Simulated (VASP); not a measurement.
# NiO2: single point with PBEsol

NiO2:

```
CELL_PARAMETERS angstrom
2.78348 0.00000 0.00000
-1.39174 2.41056 0.00000
0.00000 0.00000 4.73611
ATOMIC_POSITIONS crystal
Ni 0.00000 0.00000 0.50000
O 0.66667 0.33333 0.69704
O 0.33333 0.66667 0.30296
```

```yaml
Program: VASP 6.6.1
Task: single point
Functional: PBEsol
Potentials_or_basis: VASP PAW PBE potentials, release 64 (Ni_sv_GW, O)
Cutoff: 700 eV
k_mesh: 12 × 12 × 6
Occupations: gaussian, width 0.02 eV
Spin: no spin polarisation
```

The pressure is 0.2 GPa, the largest force is 0.040 eV/Å and the band gap on the k mesh is 0.99 eV (least direct gap 1.22 eV).

Forces on the atoms (eV/Å):
```
Ni   0.000  0.000  0.000
O    0.000  0.000  0.040
O    0.000  0.000 -0.040
```

Stress tensor (GPa, compression positive):
```
 0.46  0.00  0.00
 0.00  0.46  0.00
 0.00  0.00 -0.23
```

Levels at points of the mesh, in eV from the valence-band top:
| k point | band 12 | band 13 | band 14 | band 15 | band 16 | band 17 | band 18 | band 19 |
| --- | --- | --- | --- | --- | --- | --- | --- | --- |
| (0.00, 0.00, 0.00) | -1.16 | -1.16 | -0.94 | -0.36 | 2.28 | 2.28 | 7.61 | 10.99 |
| (0.50, 0.00, 0.00) | -2.17 | -1.78 | -1.69 | -1.04 | 1.61 | 2.21 | 12.42 | 13.35 |
| (0.00, 0.00, 0.50) | -2.04 | -1.18 | -1.18 | -0.09 | 2.31 | 2.31 | 9.69 | 9.79 |
| (0.50, 0.00, 0.50) | -1.78 | -1.71 | -1.69 | -1.10 | 1.62 | 2.15 | 11.70 | 12.85 |

It took 2.4 min on 1 thread of Intel(R) Xeon(R) Platinum 8259CL CPU @ 2.50GHz (Skylake/Cascade Lake), with other jobs on the host, peak memory 0.26 GiB.

Caveat: the PAW data sets were made with another functional, which shifts forces and pressure a little; the run has no spin polarisation. Spin polarisation is off, so any magnetic state and its effect on volume and gap are missing.
